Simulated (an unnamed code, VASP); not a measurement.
## CaS: VASP beside the unnamed code

File INCAR:

```
SYSTEM = CaS
ALGO     = Normal         ! electronic algorithm
EDIFF    = 1E-6           ! SCF threshold, eV
ENCUT    = 500            ! plane-wave cutoff, eV
GGA      = PE             ! functional
GGA_COMPAT= .FALSE.      
ISIF     = 2              ! what is computed and relaxed
ISMEAR   = -1             ! smearing method
ISPIN    = 2              ! spin polarisation
LASPH    = .TRUE.         ! aspherical terms in the spheres
LCHARG   = .FALSE.        ! write CHGCAR
LORBIT   = 11             ! projections on sites
LREAL    = .FALSE.        ! projectors in reciprocal space
LWAVE    = .FALSE.        ! write WAVECAR
MAGMOM   = 0 0            ! initial moments
NBANDS   = 19             ! bands
NELM     = 200            ! most SCF steps
PREC     = Accurate       ! precision mode
SIGMA    = 0.2585199978643553 ! smearing width, eV
```

File KPOINTS:

```
k-points
0
G
  2 2 2
  0 0 0
```

Contents of POSCAR:

```
CaS
1.0
    0.0000000000      2.8899098369      2.8899098369
    2.8899098369      0.0000000000      2.8899098369
    2.8899098369      2.8899098369      0.0000000000
Ca S
1 1
Direct
    0.0000000000      0.0000000000      0.0000000000
    0.5000000000      0.5000000000      0.5000000000
```

Input for the unnamed code:

```yaml
crystal:
  lattice:
    - [0.0, 2.8899098369, 2.8899098369]
    - [2.8899098369, 0.0, 2.8899098369]
    - [2.8899098369, 2.8899098369, 0.0]
  atoms:
    - { symbol: Ca, position: [0.0, 0.0, 0.0] }
    - { symbol: S, position: [0.5, 0.5, 0.5] }
basis:
  ecutwfc: 420
kpoints:
  mp_grid: { grid: [2, 2, 2] }
  band_path: { path: [VBM, CBM], npoints: 5 }
hamiltonian:
  xc: pbe
scf:
  occupations: { method: fermi_dirac, width: "3000 K" }
  convergence: { dr2_threshold: "1e-6 eV" }
  max_iter: 72
output:
  forces: true
  stress: true
  eigenvalues: true
accuracy: high
magnetization:
  spin_polarized: true
```

Alike in both runs: task single point; functional PBE; k mesh 2 × 2 × 2; collinear spin.

```csv
,VASP,unnamed code
version,VASP 6.6.1,unnamed code
potentials or method,"VASP PAW PBE potentials, release 64 (Ca_sv, S)","scalar-relativistic, plane waves, PAW"
plane-wave cutoff (eV),500,420
occupations,"fermi-dirac, width 0.25852 eV",fermi-dirac
valence electrons in the cell,16,16
```

VASP gave:

| Quantity | Value |
| --- | --- |
| gap on the k mesh at the Fermi level (eV) | 2.27 |
| least direct gap on the mesh (eV) | 3.07 |
| pressure (GPa) | 0.9 |

Problem. What did the unnamed code give for the same quantities?

Solution. gap on the k mesh at the Fermi level (eV): 2.28; least direct gap on the mesh (eV): 3.07; pressure (GPa): 0.8.

The unnamed code's warnings: force scf threshold loose, no starting moments, stress scf threshold loose.

The k mesh is coarse, so the values compare programs but aren't converged.

Run times:

|  | VASP | unnamed code |
| --- | --- | --- |
| wall time | not given | 6 s |
| run on | 1 core | 1 thread |
| processor | Intel Xeon Platinum 8375C (Ice Lake) | not recorded |
| launch command | `mpirun -np 1 vasp_std > vasp.out` | `dft run input.yaml --threads 1 --pin off --max-ram 1331MiB --backend cpu --events-out ev --progress --plain --runs-dir out` |

Each run was timed once on a shared host, so it is rough. A time includes anything else that the run computed. The unnamed code was a development build.
